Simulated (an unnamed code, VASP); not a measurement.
Two plane-wave programs on KTaO3

```
K Ta O
1.0
     3.99013    0.00000    0.00000
     0.00000    3.99013    0.00000
     0.00000    0.00000    3.99013
K Ta O
1 1 3
Direct
  0.50000 0.50000 0.50000
  0.00000 0.00000 0.00000
  0.50000 0.00000 0.00000
  0.00000 0.50000 0.00000
  0.00000 0.00000 0.50000
```

Alike in both runs: task single point; functional PBEsol; k mesh 4 × 4 × 4; no spin polarisation.

|  | VASP | unnamed code |
| --- | --- | --- |
| version | VASP 6.6.1 | unnamed code |
| potentials or method | VASP PAW PBE potentials, release 64 (K_sv, Ta_pv, O) | plane waves |
| plane-wave cutoff (eV) | 600 | 420 |
| occupations | gaussian, width 0.01 eV | fixed |
| valence electrons in the cell | 38 | 40 |

```csv
,VASP,unnamed code,unnamed code less VASP
gap on the k mesh at the Fermi level (eV),2.06,2.11,+0.045
pressure (GPa),-0.1,-0.7,-0.57
```

VASP's potentials were made for PBE, not for PBEsol. VASP's potentials hold 38 valence electrons a cell and the unnamed code's 40, so a difference there can come from the potentials and not from the codes.

Neither program's run includes spin-orbit coupling.

Time and hardware:

- unnamed code: 0.66 s of wall time on 4 threads of an Arm Neoverse V1, started by `dft run input.yaml --threads 4 --pin off --max-ram 4608MiB --backend cpu --events-out ev --progress --plain --runs-dir out`.

Each time is that of a single run on a shared host, so it is rough. A time includes anything else that the run computed. The unnamed code was a development build.
